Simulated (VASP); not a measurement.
# Sb (I4/mcm) in VASP: elastic constants with PBEsol

Aim: the elastic constants of Sb with PBEsol.

Program: VASP 6.6.1. These are calculated values, not measurements. Logs are shortened: lines on timing, memory, paths and dates and some standing lists are left out, and cuts for length are marked.

## 1. The cell of the first run

Symmetry: I4/mcm, No. 140, tetragonal system. Conventional cell: a = 8.060 Å, b = 8.060 Å, c = 4.051 Å, α = 90.00°, β = 90.00°, γ = 90.00°. Sb (site symmetry m2m) has 9 Sb at 3.03 to 4.05 Å within 4.1 Å.

## 2. Elastic constants, PBEsol

File INCAR:

```
SYSTEM = Sb
PREC = Accurate
ENCUT = 600
EDIFF = 1E-8
ISMEAR = -1
SIGMA = 0.05
LREAL = .FALSE.
LASPH = .TRUE.
NELM = 60
ALGO = Normal
ISIF = 3
LWAVE = .FALSE.
LCHARG = .FALSE.
GGA = PS
IBRION = 6
NFREE = 2
POTIM = 0.015
NSW = 1
```

File KPOINTS:

```
regular mesh
0
G
  6 6 6
  0 0 0
```

File POSCAR:

```
Sb
1.0
   -4.0300106443      4.0300106443      2.0254867038
    4.0300106443     -4.0300106443      2.0254867038
    4.0300106443      4.0300106443     -2.0254867038
Sb
4
Direct
    0.6512630600      0.1512630600      0.8025261200
    0.1512630600      0.3487369400      0.5000000000
    0.3487369400      0.8487369400      0.1974738800
    0.8487369400      0.6512630600      0.5000000000
```

Potentials or basis: VASP PAW PBE potentials, release 64 (Sb).

Command:

```
$ cat potpaw_PBE.64/Sb/POTCAR > POTCAR
$ mpirun -np 1 vasp_std > vasp.out
```

OUTCAR:

```text
SYSTEM = Sb
   PREC = Accurate
   ENCUT = 600
   EDIFF = 1E-8
   ISMEAR = -1
   LREAL = .FALSE.
   LASPH = .TRUE.
   NELM = 60
   ISIF = 3
   GGA = PS
   IBRION = 6
   NFREE = 2
   POTIM = 0.015
   NSW = 1

 ion  position               nearest neighbor table
   1  0.651  0.151  0.803-   3 3.03   3 3.03   2 3.17   4 3.17   2 3.17   4 3.17   3 3.45
   2  0.151  0.349  0.500-   4 3.03   4 3.03   1 3.17   3 3.17   1 3.17   3 3.17   4 3.45
   3  0.349  0.849  0.197-   1 3.03   1 3.03   2 3.17   4 3.17   4 3.17   2 3.17   1 3.45
   4  0.849  0.651  0.500-   2 3.03   2 3.03   1 3.17   3 3.17   3 3.17   1 3.17   2 3.45

  LATTYP: Found a body centered tetragonal cell.
 ALAT       =     8.0600212886
 C/A-ratio  =     0.5026008322

  Lattice vectors:

 A1 = (  -4.0300106443,   4.0300106443,   2.0254867038)
 A2 = (   4.0300106443,  -4.0300106443,   2.0254867038)
 A3 = (   4.0300106443,   4.0300106443,  -2.0254867038)

Analysis of symmetry for initial positions (statically):
=====================================================================
 Subroutine PRICEL returns:
 Original cell was already a primitive cell.

 Routine SETGRP: Setting up the symmetry group for a
 body centered tetragonal supercell.

 Subroutine GETGRP returns: Found 16 space group operations
 (whereof  8 operations were pure point group operations)
 out of a pool of 16 trial point group operations.

The static configuration has the point symmetry C_4h.
 The point group associated with its full space group is D_4h.

Analysis of symmetry for dynamics (positions and initial velocities):
=====================================================================
 Subroutine PRICEL returns:
 Original cell was already a primitive cell.

 Routine SETGRP: Setting up the symmetry group for a
 body centered tetragonal supercell.

 Subroutine GETGRP returns: Found 16 space group operations
 (whereof  8 operations were pure point group operations)
 out of a pool of 16 trial point group operations.

The dynamic configuration has the point symmetry C_4h.
[... 799 lines left out ...]
  FREE ENERGIE OF THE ION-ELECTRON SYSTEM (eV)
  ---------------------------------------------------
  free  energy   TOTEN  =       -17.1190751038 eV

  energy  without entropy=      -17.0867331531  energy(sigma->0) =      -17.10290413

 INTERNAL STRAIN TENSORS FROM STRAINED CELLS
 ============================================

 INTERNAL STRAIN TENSOR FOR ION    1 for displacements in x,y,z  (eV/Angst):
          X           Y           Z          XY          YZ          ZX
  --------------------------------------------------------------------------------
  x    -2.42853    -0.19002    -1.46749     2.64860     0.00002    -0.00006
  y    -0.18991    -2.42864    -1.46749     2.57558    -0.00004     0.00000
  z     0.00000    -0.00000    -0.00000    -0.00000     3.65661     3.72145

 INTERNAL STRAIN TENSORS FROM DISPLACED ATOMS
 ============================================

 INTERNAL STRAIN TENSOR FOR ION    1 for displacements in x,y,z  (eV/Angst):
          X           Y           Z          XY          YZ          ZX
  --------------------------------------------------------------------------------
  x    -2.58004    -0.24923    -1.54839     2.61711     0.00000     0.00000
  y    -0.24923    -2.58004    -1.54839     2.61711     0.00000     0.00000
  z     0.00000     0.00000     0.00000     0.00000     3.67036     3.67036

 INTERNAL STRAIN TENSOR FOR ION    4 for displacements in x,y,z  (eV/Angst):
          X           Y           Z          XY          YZ          ZX
  --------------------------------------------------------------------------------
  x    -2.58004    -0.24923    -1.54839    -2.61711     0.00000     0.00000
  y     0.24923     2.58004     1.54839     2.61711     0.00000     0.00000
  z     0.00000     0.00000     0.00000     0.00000    -3.67036     3.67036

 Eigenvectors and eigenvalues of the dynamical matrix
 ----------------------------------------------------

   1 f  =    2.911994 THz    18.296595 2PiTHz   97.133648 cm-1    12.043032 meV
             X         Y         Z           dx          dy          dz
      1.219183  5.249194 -0.000000    -0.075389   -0.494283   -0.000000
      2.810827  1.219183  0.000000     0.075395    0.494284   -0.000000
      2.810827 -1.219183  2.025487    -0.075389   -0.494283    0.000000
      1.219183  2.810827  2.025487     0.075395    0.494284   -0.000000
[... 57 lines left out ...]
  10 f  =    0.000000 THz     0.000000 2PiTHz    0.000002 cm-1     0.000000 meV
             X         Y         Z           dx          dy          dz
      1.219183  5.249194 -0.000000    -0.000000    0.000000    0.500000
      2.810827  1.219183  0.000000    -0.000000    0.000000    0.500000
      2.810827 -1.219183  2.025487    -0.000000    0.000000    0.500000
      1.219183  2.810827  2.025487    -0.000000    0.000000    0.500000

  11 f/i=    0.000019 THz     0.000118 2PiTHz    0.000627 cm-1     0.000078 meV
             X         Y         Z           dx          dy          dz
      1.219183  5.249194 -0.000000    -0.166011    0.471634   -0.000000
      2.810827  1.219183  0.000000    -0.166017    0.471636   -0.000000
      2.810827 -1.219183  2.025487    -0.166011    0.471634   -0.000000
      1.219183  2.810827  2.025487    -0.166017    0.471636   -0.000000

  12 f/i=    0.000019 THz     0.000118 2PiTHz    0.000627 cm-1     0.000078 meV
             X         Y         Z           dx          dy          dz
      1.219183  5.249194 -0.000000    -0.471636   -0.166017    0.000000
      2.810827  1.219183  0.000000    -0.471634   -0.166011    0.000000
      2.810827 -1.219183  2.025487    -0.471636   -0.166017    0.000000
      1.219183  2.810827  2.025487    -0.471634   -0.166011    0.000000

--------------------------------------------------------------------------------------------------------

 ELASTIC MODULI CONTR FROM IONIC RELAXATION (kBar)
 Direction    XX          YY          ZZ          XY          YZ          ZX
 --------------------------------------------------------------------------------
 XX        -102.7169     -8.6281    -60.9362      0.0000      0.0000     -0.0000
 YY          -8.6281   -102.7169    -60.9362      0.0000      0.0000      0.0000
 ZZ         -60.9362    -60.9362    -66.6977      0.0000      0.0000     -0.0000
 XY           0.0000      0.0000      0.0000   -200.8531      0.0000     -0.0000
 YZ           0.0000      0.0000      0.0000      0.0000   -404.0898     -0.0000
 ZX          -0.0000      0.0000     -0.0000     -0.0000     -0.0000   -404.0898
 --------------------------------------------------------------------------------

 TOTAL ELASTIC MODULI (kBar)
 Direction    XX          YY          ZZ          XY          YZ          ZX
 --------------------------------------------------------------------------------
 XX         332.6815    374.5831    421.1390      0.0000      0.0000     -0.0000
 YY         374.5831    332.6815    421.1390      0.0000      0.0000      0.0000
 ZZ         421.1390    421.1390    778.7309      0.0000      0.0000     -0.0000
 XY           0.0000      0.0000      0.0000    -73.9328      0.0000     -0.0000
 YZ           0.0000      0.0000      0.0000      0.0000   -222.3501     -0.0000
 ZX          -0.0000      0.0000     -0.0000     -0.0000     -0.0000   -222.3501
 --------------------------------------------------------------------------------
```

OSZICAR:

```text
N       E                     dE             d eps       ncg     rms          rms(c)
DAV:   1     0.110917244239E+03    0.11092E+03   -0.73331E+03   840   0.125E+03
DAV:   2    -0.842678600018E+01   -0.11934E+03   -0.11626E+03  1048   0.187E+02
[... 204 lines left out ...]
       N       E                     dE             d eps       ncg     rms          rms(c)
DAV:   1    -0.171184935524E+02    0.58155E-03   -0.16618E-01  1940   0.241E+00    0.761E-02
DAV:   2    -0.171190735338E+02   -0.57998E-03   -0.63029E-03  2414   0.483E-01    0.330E-02
DAV:   3    -0.171190760082E+02   -0.24744E-05   -0.98590E-05  2508   0.708E-02    0.177E-02
DAV:   4    -0.171190750839E+02    0.92431E-06   -0.60474E-06  2540   0.171E-02    0.219E-03
DAV:   5    -0.171190751069E+02   -0.22968E-07   -0.47952E-07  2266   0.442E-03    0.908E-04
DAV:   6    -0.171190751038E+02    0.31129E-08   -0.41412E-08  2426   0.133E-03
  17 F= -.17119075E+02 E0= -.17102904E+02  d E =-.323420E-01
```

stdout:

```text
POSCAR found type information on POSCAR Sb
 POSCAR found :  1 types and       4 ions
 scaLAPACK will be used
 -----------------------------------------------------------------------------
|                                                                             |
|                                                                             |
|     You enforced a specific xc type in the INCAR file but a different       |
|     I HOPE YOU KNOW WHAT YOU ARE DOING!                                     |
[... 32 lines left out ...]
 Finite differences progress:
 bond charge predicted
 Finite differences progress:
 bond charge predicted
 Finite differences progress:
 bond charge predicted
 Finite differences progress:
 bond charge predicted
 Finite differences progress:
 bond charge predicted
 Finite differences progress:
 bond charge predicted
 Finite differences progress:
```

Wall time 33 min (1 thread of Oxide Virtual Turin-like, shared host); peak memory 0.47 GiB.

What came out:

- Voigt bulk modulus: 43 GPa
- Highest phonon frequency at Γ: 97 cm⁻¹

Phonon frequencies in cm⁻¹ (negative: imaginary):
| q point | frequencies |
| --- | --- |
| (0.000, 0.000, 0.000) | 0 0 0 40 60 60 78 79 86 88 97 97 |

Elastic tensor in Voigt notation (GPa, in the Cartesian axes of the cell as first typed):
```
 33  37  42   0   0   0
 37  33  42   0   0   0
 42  42  77   0   0   0
  0   0   0 -22   0   0
  0   0   0   0 -22   0
  0   0   0   0   0  -7
```

Clamped-ion elastic tensor (GPa):
```
43 38 48  0  0  0
38 43 48  0  0  0
48 48 84  0  0  0
 0  0  0 18  0  0
 0  0  0  0 18  0
 0  0  0  0  0 13
```

Pressure term: the cell is under a tension of 0.39 GPa (a pressure of −0.39 GPa), the mean of the first three numbers on OUTCAR's first "in kB" line. By convention, VASP's IBRION = 6 tables give the curvature of the energy in logarithmic strain, while the moduli and stability follow from the slopes of stress against strain. In a stressed cell the two differ by the pressure in the nine constants of the upper-left block (C11, C12, …, C33). So 0.39 GPa was taken from those nine, and the others, such as C44, are unchanged. The table in the OUTCAR excerpt is as VASP printed it.

Caveat: the elastic tensor has a negative eigenvalue, so either the cell is unstable as it stands or the mesh is too thin; the PAW data sets were made with another functional, which shifts forces and pressure a little; spin-orbit coupling is left out, which moves the levels of the heavy elements.
